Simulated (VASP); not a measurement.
A run of VASP 6.6.1:

The input INCAR:

```
ALGO = Normal
EDIFF = 1E-6
ENCUT = 500
GGA = PE
GGA_COMPAT = False
ISIF = 2
ISMEAR = 1
LASPH = True
LCHARG = False
LREAL = False
LWAVE = False
NBANDS = 16
NELM = 120
PREC = Accurate
SIGMA = 0.1
```

File KPOINTS:

```
k-points
0
Gamma
  3 3 3
```

POSCAR

```
InP
1.0
    0.0000000000      2.9305000000      2.9305000000
    2.9305000000      0.0000000000      2.9305000000
    2.9305000000      2.9305000000      0.0000000000
In P
1 1
Direct
    0.0040627447      0.0019327190     -0.0073022053
    0.2349391919      0.2428352409      0.2770695133
```

Potentials or basis: VASP PAW PBE potentials, release 64 (In_d, P).

Command:

```console
$ cat potpaw_PBE.64/In_d/POTCAR potpaw_PBE.64/P/POTCAR > POTCAR
$ mpirun -np 1 vasp_std > vasp.out
```

Hardware: 1 thread of Intel(R) Xeon(R) Platinum 8559C (Emerald Rapids), on a shared host.

Question: How long does it take, and how much memory?

Answer: It took 12 s on 1 thread of Intel(R) Xeon(R) Platinum 8559C (Emerald Rapids) (shared host), peak memory 0.16 GiB. Counts: scf iterations 13, k points 14.
